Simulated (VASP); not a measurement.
A run of VASP 6.6.1:

Contents of INCAR:

```
PREC = Accurate
ENCUT = 520
EDIFF = 1E-6
ISMEAR = 0
SIGMA = 0.15
LREAL = F
LASPH = T
NELM = 100
ALGO = Normal
ISIF = 2
LWAVE = F
LCHARG = T
GGA = PE
LELF = T
LVHAR = T
NBANDS = 25
```

KPOINTS

```
regular mesh
0
Gamma
  16 16 10
```

Contents of POSCAR:

```
CuO
1.0
    2.1854908135     -2.1865399283      0.1629652982
    2.1854908135      2.1865399283      0.1629652982
   -0.4237088622      0.0000000000      5.1352739038
Cu O
2 2
Direct
    0.0000000000      0.5000000000      0.0000000000
    0.5000000000      0.0000000000      0.5000000000
    0.5000828497      0.4999171503      0.2500000000
    0.4999171503      0.5000828497      0.7500000000
```

Potentials or basis: VASP PAW PBE potentials, release 64 (Cu, O).

Run with:

```sh
$ cat potpaw_PBE.64/Cu/POTCAR potpaw_PBE.64/O/POTCAR > POTCAR
$ mpirun -np 1 vasp_std > vasp.out
```

Hardware: 1 thread of Intel(R) Xeon(R) Platinum 8259CL CPU @ 2.50GHz (Skylake/Cascade Lake), on a shared host.

Q: How long does it take, and how much memory?

A: Wall time 8.2 min on 1 thread of Intel(R) Xeon(R) Platinum 8259CL CPU @ 2.50GHz (Skylake/Cascade Lake), with other jobs on the host, peak memory 0.73 GiB. Counts: scf iterations 14, k points 690.
